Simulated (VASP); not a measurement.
Here is a VASP 6.6.1 calculation.

INCAR

```
ALGO     = Normal         # electronic algorithm
EDIFF    = 1E-6           # SCF threshold, eV
ENCUT    = 500            # plane-wave cutoff, eV
GGA      = PS             # functional
GGA_COMPAT= False        
ISIF     = 2              # what is computed and relaxed
ISMEAR   = -1             # smearing method
LASPH    = True           # aspherical terms in the spheres
LCHARG   = False          # write CHGCAR
LREAL    = False          # projectors in reciprocal space
LWAVE    = False          # write WAVECAR
NBANDS   = 22             # bands
NELM     = 120            # most SCF steps
PREC     = Accurate       # precision mode
SIGMA    = 0.1            # smearing width, eV
```

Contents of KPOINTS:

```
k-points
0
Gamma
  10 10 6
```

Contents of POSCAR:

```
HfSi
1.0
    3.5711226457      0.0000000000      0.0000000000
   -1.7855613228      3.0926829312      0.0000000000
    0.0000000000      0.0000000000      4.3576104972
Hf Si
2 2
Direct
    0.3333333333      0.6666666667     -0.0620011103
    0.6666666667      0.3333333333      0.4379988897
    0.3333333333      0.6666666667      0.4380011103
    0.6666666667      0.3333333333      0.9380011103
```

Potentials or basis: VASP PAW PBE potentials, release 64 (Hf_pv, Si).

Command:

```sh
$ cat potpaw_PBE.64/Hf_pv/POTCAR potpaw_PBE.64/Si/POTCAR > POTCAR
$ mpirun -np 1 vasp_std > vasp.out
```

(1) Predict the pressure.

(2) What does it give for the band gap on the k mesh?

Answers

(1) 195.4 GPa.

(2) zero (bands 14 and 15 overlap by 1.36 eV).

Caveat: the cell stands under pressure; the PAW data sets were made with another functional, which shifts forces and pressure a little; spin-orbit coupling is left out, which moves the levels of the heavy elements.

The PBEsol single point behind this (4 atoms in its input) took 29 s of wall time on one MPI rank of AMD EPYC 9R45 (Zen 5). The host was shared, so the time is rough.
